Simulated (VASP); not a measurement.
Input of a VASP 6.6.1 run:

INCAR

```
SYSTEM = Mo
ALGO = Normal
EDIFF = 1E-8
ENCUT = 400
GGA = CA
GGA_COMPAT = .FALSE.
ISIF = 2
ISMEAR = -1
LASPH = .TRUE.
LCHARG = .FALSE.
LEFG = .TRUE.
LREAL = .FALSE.
LWAVE = .FALSE.
NBANDS = 13
NELM = 120
PREC = Accurate
SIGMA = 0.03
```

KPOINTS

```
k-points
0
G
  16 16 16
  0 0 0
```

Contents of POSCAR:

```
Mo
1.0
   -1.5800313575      1.5800313575      1.5800313575
    1.5800313575     -1.5800313575      1.5800313575
    1.5800313575      1.5800313575     -1.5800313575
Mo
1
Direct
    0.0000000000      0.0000000000      0.0000000000
```

Potentials or basis: VASP PAW LDA potentials, release 64 (Mo_sv).

Launch:

```console
$ cat potpaw_LDA.64/Mo_sv/POTCAR > POTCAR
$ mpirun -np 1 vasp_std > vasp.out
```

Q: Estimate the pressure.

A: -12.1 GPa.

Q: Estimate the band gap on the k mesh.

A: Zero (bands 7 and 8 overlap by 5.31 eV).

Caveat: the cell stands under tension.

Time and hardware: the VASP run behind this took 6.7 s (wall time) on one MPI rank of Intel Xeon 6975P-C (Granite Rapids). The host was shared with other jobs, which can slow a run.
